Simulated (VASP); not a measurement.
MoS2: single point with PBE+D3(BJ)

Slab: MoS2, a slab with vacuum.

```
CELL_PARAMETERS angstrom
3.15404 0.00000 0.00000
-1.57702 2.73147 0.00000
0.00000 0.00000 23.76983
ATOMIC_POSITIONS crystal
Mo 0.00000 0.00000 0.25526
Mo 0.00000 0.00000 0.54659
S 0.33333 0.66667 0.32120
S 0.33333 0.66667 0.18932
S 0.33333 0.66667 0.61253
S 0.33333 0.66667 0.48065
```

```json
{
 "Program": "VASP 6.6.1",
 "Task": "single point",
 "Functional": "PBE",
 "Dispersion": "D3(BJ)",
 "Potentials or basis": "VASP PAW PBE potentials, release 64 (Mo_sv, S)",
 "Cutoff": "400 eV",
 "k mesh": "9 × 9 × 1",
 "Occupations": "gaussian, width 0.05 eV",
 "Spin": "no spin polarisation",
 "Dipole correction": "yes",
 "Further INCAR settings": "ALGO = Normal; EDIFF = 1e-06; NBANDS = 35; NELMDL = -8"
}
```

* Largest force: 0.028 eV/Å
* Band gap on the k mesh: 1.65 eV, indirect (least direct gap 1.77 eV)
* Dispersion energy per atom: -0.350 eV

Forces in eV/Å, atoms in the order of the input:
```
Mo   0.000  0.000  0.028
Mo   0.000  0.000 -0.028
S    0.000  0.000  0.020
S    0.000  0.000  0.015
S    0.000  0.000 -0.015
S    0.000  0.000 -0.020
```

Levels at points of the mesh, in eV from the valence-band top:
```tsv
k point	band 23	band 24	band 25	band 26	band 27	band 28	band 29	band 30
(0.00, 0.00, 0.00)	-1.58	-1.58	-0.36	0.00	2.70	2.70	2.71	2.71
```

Wall time 2.6 min on 1 thread of AMD EPYC 9R45 (Zen 5), with other jobs on the host, peak memory 0.25 GiB.
